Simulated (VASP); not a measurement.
## Os: single point with PBE

Crystal: Os.

```
Os
1.0
     0.00000    1.92793    1.92793
     1.92793    0.00000    1.92793
     1.92793    1.92793    0.00000
Os
1
Direct
  0.00000 0.00000 0.00000
```

This isn't the form of Os at room conditions, which is hcp.

```
Program                : VASP 6.6.1
Task                   : single point
Functional             : PBE
Potentials or basis    : VASP PAW PBE potentials, release 64 (Os)
Cutoff                 : 520 eV
k mesh                 : 18 × 18 × 18
Occupations            : gaussian, width 0.1 eV
Spin                   : no spin polarisation
Dipole correction      : no
Further INCAR settings : ALGO = Fast; EDIFF = 1e-06; NBANDS = 10
```

- Pressure: -0.1 GPa
- Band gap on the k mesh: zero (bands 4 and 5 overlap by 3.68 eV)

Levels at points of the mesh, in eV from the Fermi level:
```csv
k point,band 2,band 3,band 4,band 5,band 6,band 7
"(0.00, 0.00, 0.00)",-2.86,-2.86,-2.86,0.08,0.08,14.30
"(0.50, 0.00, 0.00)",-3.01,-3.01,-0.18,2.41,2.41,8.75
"(0.50, 0.50, 0.00)",-6.62,2.34,2.36,3.07,3.07,11.95
```

Wall time 18 s on 1 thread of Intel(R) Xeon(R) Platinum 8259CL CPU @ 2.50GHz (Skylake/Cascade Lake), on a shared host, peak memory 0.15 GiB.

Caveat: spin-orbit coupling is left out, which moves the levels of the heavy elements.
